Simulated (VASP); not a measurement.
The system is Pt.

```
Pt
1.0
     2.76067    0.00000    0.00000
    -1.38033    2.39081    0.00000
     0.00000    0.00000    4.79213
Pt
2
Direct
  0.66667 0.33333 0.75000
  0.33333 0.66667 0.25000
```

This isn't the form of Pt at room conditions, which is fcc.

| Item | Value |
| --- | --- |
| Program | VASP 6.6.1 |
| Task | relaxation of cell and atoms |
| Functional | BLYP |
| Dispersion | D3(BJ) |
| Potentials or basis | VASP PAW PBE potentials, release 64 (Pt) |
| Cutoff | 500 eV |
| k mesh | 12 × 12 × 6 |
| Occupations | fermi-dirac, width 0.15 eV |
| Spin | no spin polarisation |

At the start: pressure -3.1 GPa; volume 15.81 Å³/atom.

Question: How do energy, volume and symmetry change on relaxing?

Answer: Over 5 steps the energy falls by 3.5 meV/atom and the volume is 15.59 Å³/atom (-1.4 %); space group P6_3/mmc (No. 194, to 0.1 Å) before and after.

Step by step:
```csv
step,energy change (eV),largest force (eV/Å),pressure (GPa),volume (Å³)
1,0.0000,0.0000,-3.11,31.63
2,0.0175,0.0000,8.49,30.24
3,-0.0053,0.0000,0.38,31.17
4,-0.0070,0.0000,0.06,31.18
5,-0.0070,0.0000,0.02,31.19
```

Final structure:
```
CELL_PARAMETERS angstrom
2.76232 0.00000 0.00000
-1.38116 2.39224 0.00000
0.00000 0.00000 4.71944
ATOMIC_POSITIONS crystal
Pt 0.66667 0.33333 0.75000
Pt 0.33333 0.66667 0.25000
```

Caveat: the dispersion term is far too large for a dense solid, which distorts pressure and volume; the PAW data sets were made with another functional, which shifts forces and pressure a little.

Cost: the BLYP+D3(BJ) cell relaxation behind this (2 atoms in its input) needed 90 s of wall time on one MPI rank of Intel Xeon 8481C. The command was `mpirun -np 1 vasp_std > vasp.out`. The host was shared, so the time is rough.
